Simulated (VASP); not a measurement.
Here is a VASP 6.6.1 calculation.

Contents of INCAR:

```
SYSTEM = ZrS2
ALGO     = Normal         ! electronic algorithm
DIPOL    = 0.5 0.5 0.372
EDIFF    = 1E-6           ! SCF threshold, eV
ENCUT    = 400            ! plane-wave cutoff, eV
GGA      = PE             ! functional
GGA_COMPAT= .FALSE.      
IDIPOL   = 3            
ISIF     = 2              ! what is computed and relaxed
ISMEAR   = 0              ! smearing method
IVDW     = 12             ! dispersion correction
LASPH    = .TRUE.         ! aspherical terms in the spheres
LCHARG   = .TRUE.         ! write CHGCAR
LDIPOL   = .TRUE.       
LELF     = .TRUE.         ! ELF
LREAL    = .FALSE.        ! projectors in reciprocal space
LVACPOTAV= .TRUE.       
LVHAR    = .TRUE.       
LWAVE    = .FALSE.        ! write WAVECAR
NBANDS   = 19             ! bands
NELM     = 120            ! most SCF steps
NELMDL   = -8           
PREC     = Accurate       ! precision mode
SIGMA    = 0.04           ! smearing width, eV
```

The input KPOINTS:

```
k-points
0
G
  12 12 1
  0 0 0
```

File POSCAR:

```
ZrS2
1.0
    3.7014911118      0.0000000000      0.0000000000
   -1.8507455559      3.2055853347      0.0000000000
    0.0000000000      0.0000000000     24.2600000000
S Zr
2 1
Direct
    0.3333333333      0.6666666667      0.3133685953
    0.6666666667      0.3333333333      0.4313558341
    0.0000000000      0.0000000000      0.3724328074
```

Potentials or basis: VASP PAW PBE potentials, release 64 (S, Zr_sv).

The run is started by

```sh
$ cat potpaw_PBE.64/S/POTCAR potpaw_PBE.64/Zr_sv/POTCAR > POTCAR
$ mpirun -np 1 vasp_std > vasp.out
```

Predict the ionisation potential of the upper face.

6.48 eV.

What does it give for the band gap on the k mesh?

1.27 eV (least direct gap 1.70 eV).

Forces in eV/Å, atoms in the order of the input:
```
S    0.000  0.000 -0.025
S    0.000  0.000  0.051
Zr   0.000  0.000 -0.026
```

Timing: the PBE+D3(BJ) single point behind this (3 atoms in its input) took 2.8 min of wall time on one MPI rank of Intel Xeon 8259CL. The host was shared, so the time is rough.
